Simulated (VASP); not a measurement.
Te, 3 atoms in the cell. The structure is trigonal, space group P3_121 (No. 152). Conventional cell: a = 4.458 Å, b = 4.458 Å, c = 5.925 Å, α = 90.00°, β = 90.00°, γ = 120.00°. Within 3.7 Å of Te (site symmetry 2) lie 6 Te at 2.79 to 3.53 Å. 

```yaml
Program: VASP 6.6.1
Task: relaxation of cell and atoms
Functional: r2SCAN
Potentials_or_basis: VASP PAW PBE potentials, release 64 (Te)
Cutoff: 550 eV
k_mesh: 9 × 9 × 6
Occupations: gaussian, width 0.02 eV
Spin: no spin polarisation
Dipole_correction: no
Further_INCAR_settings: ALGO = Normal; EDIFF = 1e-07; IBRION = 2; EDIFFG = -0.01; NSW = 100; ISIF = 3
```

Potentials or basis: VASP PAW PBE potentials, release 64 (Te).

The run is started by

```sh
$ cat potpaw_PBE.64/Te/POTCAR > POTCAR
$ cp INCAR.step1 INCAR
$ mpirun -np 1 vasp_std > vasp.out
$ cp INCAR.step2 INCAR
$ mpirun -np 1 vasp_std > vasp.out
```

Hardware: 1 thread of Oxide Virtual Turin-like Processor (shared host).

**Question.** Estimate the wall time of this run.

**Answer.** Run time: 80 min on 1 thread of Oxide Virtual Turin-like Processor (shared host), peak memory 0.28 GiB. Counts: k points 62, ion steps 12.
